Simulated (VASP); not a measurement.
Write the native input for VASP 6.6.1 that does the following.

- Task: single point
- Functional: PBE
- Potentials or basis: VASP PAW PBE potentials, release 64 (Ga_d, P)
- Cutoff: 500 eV
- k mesh: 8 × 8 × 8
- Occupations: gaussian, width 0.02 eV
- Spin: no spin polarisation
- Dipole correction: no
- Further INCAR settings: ALGO = Normal; EDIFF = 1e-06; NBANDS = 16

The structure of GaP lies in POSCAR:

```
GaP
1.0
    0.0000000000      2.7529819224      2.7529819224
    2.7529819224      0.0000000000      2.7529819224
    2.7529819224      2.7529819224      0.0000000000
Ga P
1 1
Direct
    0.0000000000      0.0000000000      0.0000000000
    0.2500000000      0.2500000000      0.2500000000
```

One way to write it, as run:

INCAR

```
PREC = Accurate
ENCUT = 500
EDIFF = 1E-6
ISMEAR = 0
SIGMA = 0.02
LREAL = False
LASPH = True
NELM = 120
ALGO = Normal
ISIF = 2
LWAVE = False
LCHARG = True
GGA = PE
LELF = True
LVHAR = True
NBANDS = 16
GGA_COMPAT = False
```

KPOINTS

```
regular mesh
0
Gamma
  8 8 8
```

Potentials or basis: VASP PAW PBE potentials, release 64 (Ga_d, P).

Command:

```sh
$ cat potpaw_PBE.64/Ga_d/POTCAR potpaw_PBE.64/P/POTCAR > POTCAR
$ mpirun -np 1 vasp_std > vasp.out
```

It gave:

| Item | Value |
| --- | --- |
| Pressure | -0.1 GPa |
| Band gap on the k mesh | 1.58 eV |

Run time: 17 s on 1 thread of Intel Xeon 8481C (shared host), peak memory 0.16 GiB.
